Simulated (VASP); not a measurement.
Nb5O, 6 atoms in the cell. The structure is hexagonal, space group P6/mmm (No. 191). Conventional cell: a = 5.111 Å, b = 5.111 Å, c = 4.269 Å, α = 90.00°, β = 90.00°, γ = 120.00°. Within 3.4 Å of Nb (site symmetry -6m2) lie 9 Nb at 2.59 to 2.95 Å and 3 O at 2.95 Å. Nb (site symmetry mmm) has 8 Nb at 2.56 to 2.59 Å and 4 O at 3.33 Å within 3.4 Å. Within 3.9 Å of O (site symmetry 6/mmm) lie 18 Nb at 2.95 to 3.33 Å. The cell was generated, and may not be a known phase.

```yaml
Program: VASP 6.6.1
Task: single point
Functional: PBE
Potentials_or_basis: VASP PAW PBE potentials, release 64 (Nb_sv, O)
Cutoff: 520 eV
k_mesh: 6 × 6 × 4
Occupations: gaussian, width 0.1 eV
Spin: no spin polarisation
Dipole_correction: no
Further_INCAR_settings: ALGO = Normal; EDIFF = 1e-06; NBANDS = 44
```

Potentials or basis: VASP PAW PBE potentials, release 64 (Nb_sv, O).

Run with:

```sh
$ cat potpaw_PBE.64/Nb_sv/POTCAR potpaw_PBE.64/O/POTCAR > POTCAR
$ mpirun -np 1 vasp_std > vasp.out
```

Hardware: 1 thread of AMD EPYC 9R45 96-Core Processor (Zen 5), with other jobs on the host.

Q: How long does it take, and how much memory?

A: Run time: 43 s on 1 thread of AMD EPYC 9R45 96-Core Processor (Zen 5), with other jobs on the host, peak memory 0.22 GiB. Counts: scf iterations 15, k points 21.
